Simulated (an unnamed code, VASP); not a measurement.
## Hf in VASP and in the unnamed code

File INCAR:

```
PREC = Accurate
ENCUT = 600
EDIFF = 1E-6
ISMEAR = -1
SIGMA = 0.1
LREAL = F
LASPH = T
NELM = 100
ALGO = Normal
ISIF = 3
LWAVE = F
LCHARG = F
IBRION = 2
NSW = 80
EDIFFG = -0.01
```

KPOINTS

```
regular mesh
0
Gamma
  11 11 3
```

The input POSCAR:

```
Hf
1.0
    3.1631972627      0.0000000000      0.0000000000
   -1.5815986313      2.7394091867      0.0000000000
    0.0000000000      0.0000000000     10.3310022599
Hf
4
Direct
    0.0000000000      0.0000000000      0.0000000000
    0.0000000000      0.0000000000      0.5000000000
    0.3333333333      0.6666666667      0.2500000000
    0.6666666667      0.3333333333      0.7500000000
```

Input for the unnamed code:

```yaml
crystal:
  lattice:
    - [3.1631972627, 0.0, 0.0]
    - [-1.5815986313, 2.7394091867, 0.0]
    - [0.0, 0.0, 10.3310022599]
  atoms:
    - { symbol: Hf, position: [0.0, 0.0, 0.0] }
    - { symbol: Hf, position: [0.0, 0.0, 0.5] }
    - { symbol: Hf, position: [0.3333333333, 0.6666666667, 0.25] }
    - { symbol: Hf, position: [0.6666666667, 0.3333333333, 0.75] }
hamiltonian:
  xc: lda
  pseudopotentials:
    kind: paw
    paw:
      Hf: "pseudopotentials/Hf.paw"
basis:
  ecutwfc: 420
  fft_grid_basis: typed
kpoints:
  mp_grid: { grid: [11, 11, 3], shift: [0, 0, 0] }
magnetization:
  spin_polarized: false
scf:
  occupations: { method: fermi_dirac, width: 0.1 }
relax:
  max_steps: 60
  f_tol: 0.01
  cell: {}
```

Alike in both runs: task relaxation of cell and atoms; functional LDA; k mesh 11 × 11 × 3; occupations fermi-dirac, width 0.1 eV; no spin polarisation.

|  | VASP | unnamed code |
| --- | --- | --- |
| version | VASP 6.6.1 | unnamed code |
| potentials or method | VASP PAW LDA potentials, release 64 (Hf_pv), cutoff 600 eV | plane waves (420 eV) with PAW, scalar-relativistic |
| valence electrons in the cell | 40 | 104 |

```tsv
	VASP	unnamed code	unnamed code less VASP
relaxed volume (Å³/atom)	20.91	20.90	-0.003
relaxed cell length with the largest relative difference (Å)	9.973	9.975	+0.0019
```

LDA's correlation is that of Perdew and Zunger in VASP and of Perdew and Wang (1992) in the unnamed code. VASP's potentials hold 40 valence electrons a cell and the unnamed code's 104, so a difference there can come from the potentials and not from the codes.

Neither program's run includes spin-orbit coupling.

Run times:

|  | VASP | unnamed code |
| --- | --- | --- |
| wall time | not given | 20 s |
| run on | 1 core | 2 threads |
| processor | Intel Xeon 6975P-C (Granite Rapids) | Intel Xeon Platinum 8488C (Sapphire Rapids) |
| launch command | `mpirun -np 1 vasp_std > vasp.out` | `dft run input.yaml --threads 2 --pin off --max-ram 5120MiB --backend cpu --events-out ev --progress --plain --runs-dir out` |

Each run was timed once on a shared host, so it is rough. The unnamed code's time covers its whole relaxation, of 6 steps. The unnamed code was a development build.
